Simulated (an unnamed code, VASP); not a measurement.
## BeSiSb2 in VASP and in the unnamed code

```
Be Sb Si
1.0
     4.33619    0.00000    0.00000
     0.00000    4.33619    0.00000
     0.00000    0.00000    5.53609
Be Sb Si
1 2 1
Direct
  0.00000 0.00000 0.00000
  0.00000 0.50000 0.22346
  0.50000 0.00000 0.77654
  0.50000 0.50000 0.50000
```

Change from the starting cell: epitaxial_xy strain +5.2%.

Alike in both runs: task single point; functional r2SCAN; k mesh 6 × 6 × 4; occupations fermi-dirac, width 0.02 eV; no spin polarisation.

|  | VASP | unnamed code |
| --- | --- | --- |
| version | VASP 6.6.1 | unnamed code |
| potentials or method | VASP PAW PBE potentials, release 64 (Be, Sb, Si) | plane waves, PAW |
| plane-wave cutoff (eV) | 520 | 500 |
| valence electrons in the cell | 16 | 36 |

```csv
,VASP,unnamed code,unnamed code less VASP
pressure (GPa),-3.1,-3.3,-0.23
rms of the force components (eV/Å),0.010,0.001,-0.0088
```

VASP's potentials were made for PBE, not for r2SCAN. With one functional, cell and mesh, what is left measures potentials, basis and numerics. VASP's potentials hold 16 valence electrons a cell and the unnamed code's 36, so a difference there can come from the potentials and not from the codes.

Neither program's run includes spin-orbit coupling.
